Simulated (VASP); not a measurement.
# SiSnSeS2 (P3m1) in VASP: notebook, part 2 of 2

VASP 6.6.1. The steps go on from the part before.

## Step 3: Single point, PBE

This run uses another cell than the first one, of 24.61 Å³/atom.

INCAR reads:

```
PREC = Accurate ; ENCUT = 500
EDIFF = 1E-6 ; ISMEAR = 0
SIGMA = 0.15 ; LREAL = False
LASPH = True ; NELM = 120
ALGO = Normal ; ISIF = 2
LWAVE = False ; LCHARG = False
GGA = PE ; NBANDS = 26
GGA_COMPAT = False
```

KPOINTS reads:

```
Automatic mesh
0
Gamma
  3 3 2
```

POSCAR reads:

```
SiSnSeS2
1.0
    4.0467325509      0.0000000027      0.0000000000
   -2.0233662777      3.5045731900      0.0000000000
    0.0000000000      0.0000000000      8.6752781026
Si Sn Se S
1 1 1 2
Direct
    0.6666666667      0.3333333333      0.3588420714
    0.3333333333      0.6666666667      0.7806086245
    0.0000000000      0.0000000000      0.9448496468
    0.3333333333      0.6666666667      0.3070989828
    0.6666666667      0.3333333333      0.6086006445
```

Potentials or basis: VASP PAW PBE potentials, release 64 (Si, Sn_d, Se, S).

Started as:

```bash
$ cat potpaw_PBE.64/Si/POTCAR potpaw_PBE.64/Sn_d/POTCAR potpaw_PBE.64/Se/POTCAR potpaw_PBE.64/S/POTCAR > POTCAR
$ mpirun -np 1 vasp_std > vasp.out
```

OUTCAR:

```text
PREC = Accurate
   ENCUT = 500
   EDIFF = 1E-6
   ISMEAR = 0
   LREAL = False
   LASPH = True
   NELM = 120
   ISIF = 2
   GGA = PE

 ion  position               nearest neighbor table
   1  0.667  0.333  0.359-   5 2.17   4 2.38   4 2.38   4 2.38
   2  0.333  0.667  0.781-   3 2.74   3 2.74   3 2.74   5 2.77   5 2.77   5 2.77
   3  0.000  0.000  0.945-   2 2.74   2 2.74   2 2.74
   4  0.333  0.667  0.307-   1 2.38   1 2.38   1 2.38
   5  0.667  0.333  0.609-   1 2.17   2 2.77   2 2.77   2 2.77

  LATTYP: Found a hexagonal cell.
 ALAT       =     4.0467325509
 C/A-ratio  =     2.1437735243

  Lattice vectors:

 A1 = (   4.0467325509,   0.0000000027,   0.0000000000)
 A2 = (  -2.0233662777,   3.5045731900,   0.0000000000)
 A3 = (   0.0000000000,   0.0000000000,   8.6752781026)

Analysis of symmetry for initial positions (statically):
=====================================================================
 Subroutine PRICEL returns:
 Original cell was already a primitive cell.

 Routine SETGRP: Setting up the symmetry group for a
 hexagonal supercell.

 Subroutine GETGRP returns: Found  6 space group operations
 (whereof  6 operations were pure point group operations)
 out of a pool of 24 trial point group operations.

The static configuration has the point symmetry C_3v.

Analysis of symmetry for dynamics (positions and initial velocities):
=====================================================================
 Subroutine PRICEL returns:
 Original cell was already a primitive cell.

 Routine SETGRP: Setting up the symmetry group for a
 hexagonal supercell.

 Subroutine GETGRP returns: Found  6 space group operations
 (whereof  6 operations were pure point group operations)
 out of a pool of 24 trial point group operations.

The dynamic configuration has the point symmetry C_3v.

 Subroutine INISYM returns: Found  6 space group operations
 (whereof  6 operations are pure point group operations),
 and found     1 'primitive' translations

----------------------------------------------------------------------------------------

                                     Primitive cell

  volume of cell :     123.0334

  direct lattice vectors                    reciprocal lattice vectors
     4.046732551  0.000000003  0.000000000     0.247112945  0.142670726  0.000000000
    -2.023366278  3.504573190  0.000000000    -0.000000000  0.285341451  0.000000000
     0.000000000  0.000000000  8.675278103     0.000000000  0.000000000  0.115270080

  length of vectors
     4.046732551  4.046732551  8.675278103     0.285341451  0.285341451  0.115270080

  position of ions in fractional coordinates (direct lattice)
     0.666666667  0.333333333  0.358842071
     0.333333333  0.666666667  0.780608624
     0.000000000  0.000000000  0.944849647
     0.333333333  0.666666667  0.307098983
     0.666666667  0.333333333  0.608600645

  ion indices of the primitive-cell ions
   primitive index   ion index
                 1           1
                 2           2
                 3           3
                 4           4
                 5           5

----------------------------------------------------------------------------------------

 KPOINTS: Automatic mesh

Automatic generation of k-mesh.
 Grid dimensions read from file:
 generate k-points for:    3    3    2

 Generating k-lattice:

  Cartesian coordinates                     Fractional coordinates (reciprocal lattice)
     0.082370982  0.047556909  0.000000000     0.333333333  0.000000000  0.000000000
    -0.000000000  0.095113817  0.000000000     0.000000000  0.333333333  0.000000000
     0.000000000  0.000000000  0.057635040     0.000000000  0.000000000  0.500000000

  Length of vectors
     0.095113817  0.095113817  0.057635040

  Shift w.r.t. Gamma in fractional coordinates (k-lattice)
     0.000000000  0.000000000  0.000000000

 Subroutine IBZKPT returns following result:
 ===========================================

 Found      6 irreducible k-points:

 Following reciprocal coordinates:
            Coordinates               Weight
  0.000000  0.000000  0.000000      1.000000
  0.333333  0.000000  0.000000      6.000000
  0.333333  0.333333  0.000000      2.000000
  0.000000  0.000000  0.500000      1.000000
  0.333333  0.000000  0.500000      6.000000
  0.333333  0.333333  0.500000      2.000000
   k-points           NKPTS =      6   k-points in BZ     NKDIM =      6   number of bands    NBANDS=     26
   number of dos      NEDOS =    301   number of ions     NIONS =      5
   total plane-waves  NPLWV =  57600
   dimension x,y,z NGX =    30 NGY =   30 NGZ =   64
   dimension x,y,z NGXF=    60 NGYF=   60 NGZF=  128
   ions per type =               1   1   1   2
   NGX,Y,Z   is equivalent  to a cutoff of  12.32, 12.32, 12.26 a.u.
   NGXF,Y,Z  is equivalent  to a cutoff of  24.65, 24.65, 24.53 a.u.
 SYSTEM =  unknown system
   PREC   = accura    normal or accurate (medium, high low for compatibility)
   ISTART =      0    job   : 0-new  1-cont  2-samecut
   ICHARG =      2    charge: 1-file 2-atom 10-const
   ISPIN  =      1    spin polarized calculation?
   LNONCOLLINEAR =      F non collinear calculations
   LSORBIT =      F    spin-orbit coupling
   LASPH  =      T    aspherical Exc in radial PAW
   ENCUT  =  500.0 eV  36.75 Ry    6.06 a.u.   7.38  7.38 15.82*2*pi/ulx,y,z
   NELM   =    120;   NELMIN=  2; NELMDL= -5     # of ELM steps
   EDIFF  = 0.1E-05   stopping-criterion for ELM
   LREAL  =      F    real-space projection
   EDIFFG = 0.1E-04   stopping-criterion for IOM
   NSW    =      0    number of steps for IOM
   IBRION =     -1    ionic relax: 0-MD 1-quasi-New 2-CG
   NFREE  =      0    steps in history (QN), initial steepest desc. (CG)
   ISIF   =      2    stress and relaxation
   ISYM   =      2    0-nonsym 1-usesym 2-fastsym
   POTIM  = 0.5000    time-step for ionic-motion
   TEBEG  =    0.0;   TEEND  =   0.0 temperature during run
   PSTRESS=    0.0 pullay stress
   NELECT =      36.0000    total number of electrons
   NUPDOWN=      -1.0000    fix difference up-down
   EMIN   =  10.00;   EMAX   =-10.00  energy-range for DOS
   EFERMI =   0.00;   METHOD = LEGACY
   ISMEAR =     0;   SIGMA  =   0.15  broadening in eV -4-tet -1-fermi 0-gaus
   EFERMI_NEDOS =   21; number of points for ismear=-14 and -15
   IALGO  =     38    algorithm
   IMIX   =      4    mixing-type and parameters
     AMIX     =   0.40;   BMIX     =  1.00
     AMIX_MAG =   1.60;   BMIX_MAG =  1.00
  volume/ion in A,a.u.               =      24.61       166.05
  Fermi-wavevector in a.u.,A,eV,Ry     =   1.086846  2.053841 16.071665  1.181234
  Thomas-Fermi vector in A             =   2.222992
   LORBIT       =      0    0 simple, 1 ext, 2 COOP (PROOUT), +10 PAW based schemes
   GGA     = PE    functional components
   LHFCALC =     F    Hartree Fock is set to
   AEXX    =    0.0000 exact exchange contribution
   IVDW    =     0    specifies the selected vdW correction
   LEPSILON=     F    determine dielectric tensor
   LRPA    =     F    only Hartree local field effects (RPA)
 non-spin polarized calculation
 Gauss-broadening in eV      SIGMA  =   0.15
  energy-cutoff  :      500.00
  volume of cell :      123.03
 maximum number of plane-waves:      3157
 NGX is ok and might be reduce to    30
   NGX = 15   NGY = 15   NGZ = 31

 number of electron      35.9999997 magnetization

 Free energy of the ion-electron system (eV)
  ---------------------------------------------------
  ext. energy  EPLUGINS =         0.00000000
  ---------------------------------------------------
  free energy    TOTEN  =       -22.11762269 eV

  energy without entropy =      -22.06999636  energy(sigma->0) =      -22.09380953

 E-fermi :   4.8339     XC(G=0):  -9.1262

 val. band max:        4.5499899108   @ k =   0.0000   0.0000   0.0000
 cond. band min:       4.9049485180   @ k =   0.3333   0.0000   0.5000
 fundamental gap:      0.3549586072
 Fermi energy:         4.8339290605

 k-point     1 :       0.0000    0.0000    0.0000
  band No.  band energies     occupation
      1     -17.0526      2.00000
      2     -17.0526      2.00000
      3     -17.0466      2.00000
      4     -17.0214      2.00000
      5     -17.0214      2.00000
      6     -10.1345      2.00000
[... 163 lines left out ...]
     25      10.0330      0.00000
     26      10.2699      0.00000

------------------------ aborting loop because EDIFF is reached ----------------------------------------

  FORCE on cell =-STRESS in cart. coord.  units (eV):
  Direction    XX          YY          ZZ          XY          YZ          ZX
  --------------------------------------------------------------------------------------
  -------------------------------------------------------------------------------------
  Total       -0.0190876     -0.0190876      0.4263793     -0.0000000      0.0000000     -0.0000000
  in kB       -0.2485637     -0.2485637      5.5524371     -0.0000000      0.0000000     -0.0000000
  external PRESSURE =       1.6851032 kB  Pullay stress =       0.0000000 kB

 VOLUME and BASIS-vectors are now :
 -----------------------------------------------------------------------------
  energy-cutoff  :      500.00
  volume of cell :      123.03
      direct lattice vectors                 reciprocal lattice vectors
     4.046732551  0.000000003  0.000000000     0.247112945  0.142670726  0.000000000
    -2.023366278  3.504573190  0.000000000    -0.000000000  0.285341451  0.000000000
     0.000000000  0.000000000  8.675278103     0.000000000  0.000000000  0.115270080

 POSITION                                       TOTAL-FORCE (eV/Angst)
 -----------------------------------------------------------------------------------
      2.02337      1.16819      3.11305         0.000000      0.000000      0.104796
     -0.00000      2.33638      6.77200        -0.000000     -0.000000      0.059872
      0.00000      0.00000      8.19683         0.000000      0.000000     -0.011495
     -0.00000      2.33638      2.66417         0.000000     -0.000000     -0.060999
      2.02337      1.16819      5.27978        -0.000000      0.000000     -0.092173
 -----------------------------------------------------------------------------------
    total drift:                                0.000000     -0.000000      0.000284

  FREE ENERGIE OF THE ION-ELECTRON SYSTEM (eV)
  ---------------------------------------------------
  free  energy   TOTEN  =       -22.1176226916 eV

  energy  without entropy=      -22.0699963587  energy(sigma->0) =      -22.09380953
```

OSZICAR:

```text
N       E                     dE             d eps       ncg     rms          rms(c)
DAV:   1     0.274682991375E+03    0.27468E+03   -0.15626E+04   312   0.140E+03
DAV:   2     0.153958807696E+02   -0.25929E+03   -0.24728E+03   328   0.337E+02
DAV:   3    -0.210263235656E+02   -0.36422E+02   -0.35625E+02   400   0.121E+02
DAV:   4    -0.225512454548E+02   -0.15249E+01   -0.15141E+01   368   0.264E+01
DAV:   5    -0.225926352401E+02   -0.41390E-01   -0.41349E-01   428   0.467E+00    0.124E+01
DAV:   6    -0.221437540309E+02    0.44888E+00   -0.72152E-01   466   0.607E+00    0.801E+00
DAV:   7    -0.221302810289E+02    0.13473E-01   -0.40274E-01   380   0.343E+00    0.103E+00
DAV:   8    -0.221169706714E+02    0.13310E-01   -0.76493E-02   404   0.200E+00    0.659E-01
DAV:   9    -0.221173802594E+02   -0.40959E-03   -0.13929E-02   336   0.480E-01    0.235E-01
DAV:  10    -0.221175501469E+02   -0.16989E-03   -0.93535E-04   358   0.202E-01    0.102E-01
DAV:  11    -0.221175955815E+02   -0.45435E-04   -0.12937E-04   362   0.647E-02    0.437E-02
DAV:  12    -0.221176190960E+02   -0.23514E-04   -0.47186E-05   336   0.470E-02    0.778E-03
DAV:  13    -0.221176220063E+02   -0.29103E-05   -0.58948E-06   388   0.134E-02    0.900E-03
DAV:  14    -0.221176226916E+02   -0.68530E-06   -0.76374E-07   214   0.472E-03
   1 F= -.22117623E+02 E0= -.22093810E+02  d E =-.476263E-01
```

stdout:

```text
POSCAR found type information on POSCAR SiSnSeS
 POSCAR found :  4 types and       5 ions
 scaLAPACK will be used
 LDA part: xc-table for (Slater+PW92), standard interpolation
 POSCAR, INCAR and KPOINTS ok, starting setup
 FFT: planning ... GRIDC
 FFT: planning ... GRID_SOFT
 FFT: planning ... GRID
 WAVECAR not read
 entering main loop
```

It took 26 s on 1 thread of Intel Xeon 8259CL, shared host; peak memory 0.24 GiB.

What came out:

```
Free energy            : -22.1176 eV
Pressure               : 0.2 GPa
Largest force          : 0.105 eV/Å
Band gap on the k mesh : zero (bands 18 and 19 overlap by 0.86 eV)
```

Forces in eV/Å, atoms in the order of the input:
```
Si   0.000  0.000  0.105
Sn   0.000  0.000  0.060
Se   0.000  0.000 -0.011
S    0.000  0.000 -0.061
S    0.000  0.000 -0.092
```

Levels at points of the mesh, in eV from the Fermi level:
| k point | band 14 | band 15 | band 16 | band 17 | band 18 | band 19 | band 20 | band 21 | band 22 | band 23 |
| --- | --- | --- | --- | --- | --- | --- | --- | --- | --- | --- |
| (0.00, 0.00, 0.00) | -2.62 | -2.62 | -1.75 | -1.75 | -1.40 | -0.28 | 1.44 | 1.69 | 1.69 | 3.12 |
| (0.00, 0.00, 0.50) | -2.63 | -2.63 | -1.74 | -1.74 | -1.52 | 0.09 | 1.32 | 1.61 | 1.61 | 3.28 |

Caveat: the k points lie up to 0.60 Å⁻¹ apart, too coarse for converged energies and pressures of a metal; spin-orbit coupling is left out, which moves the levels of the heavy elements; this functional lacks dispersion, which binds layers or chains, so the pressure and a relaxed spacing across them are unreliable.

The gap in the log of VASP goes by the Fermi energy; the results here count the filled bands.